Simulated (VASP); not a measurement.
# PbF2: single point with PBE

PbF2:

```
Pb F
1.0
     3.98096    0.00000    0.00000
    -1.99048    3.44761    0.00000
     0.00000    0.00000    5.06883
Pb F
1 2
Direct
  0.00000 0.00000 0.50000
  0.66667 0.33333 0.30233
  0.33333 0.66667 0.69767
```

```json
{
  "Program": "VASP 6.6.1",
  "Task": "single point",
  "Functional": "PBE",
  "Potentials or basis": "VASP PAW PBE potentials, release 64 (Pb_d, F)",
  "Cutoff": "520 eV",
  "k mesh": "9 × 9 × 6",
  "Occupations": "gaussian, width 0.02 eV",
  "Spin": "no spin polarisation",
  "Dipole correction": "no",
  "Further INCAR settings": "ALGO = Normal; EDIFF = 1e-06; NBANDS = 21"
}
```

```
Pressure               : -0.1 GPa
Largest force          : 0.006 eV/Å
Band gap on the k mesh : 3.03 eV (least direct gap 4.19 eV)
```

Forces on the atoms (eV/Å):
```
Pb   0.000  0.000  0.000
F    0.000  0.000 -0.006
F    0.000  0.000  0.006
```

Levels at points of the mesh, in eV from the valence-band top:
| k point | band 10 | band 11 | band 12 | band 13 | band 14 | band 15 | band 16 | band 17 | band 18 | band 19 |
| --- | --- | --- | --- | --- | --- | --- | --- | --- | --- | --- |
| (0.00, 0.00, 0.00) | -2.31 | -2.17 | -2.17 | -1.65 | -1.61 | 4.14 | 7.50 | 7.50 | 7.76 | 13.20 |
| (0.00, 0.00, 0.50) | -2.33 | -2.14 | -2.14 | -2.01 | -1.15 | 3.03 | 7.54 | 7.54 | 11.15 | 12.91 |

Run time: 37 s on 1 thread of Intel(R) Xeon(R) 6975P-C (Granite Rapids) (shared host), peak memory 0.23 GiB.

Caveat: spin-orbit coupling is left out, which moves the levels of the heavy elements; an odd mesh through Γ misses points on the zone boundary, where band edges can lie.
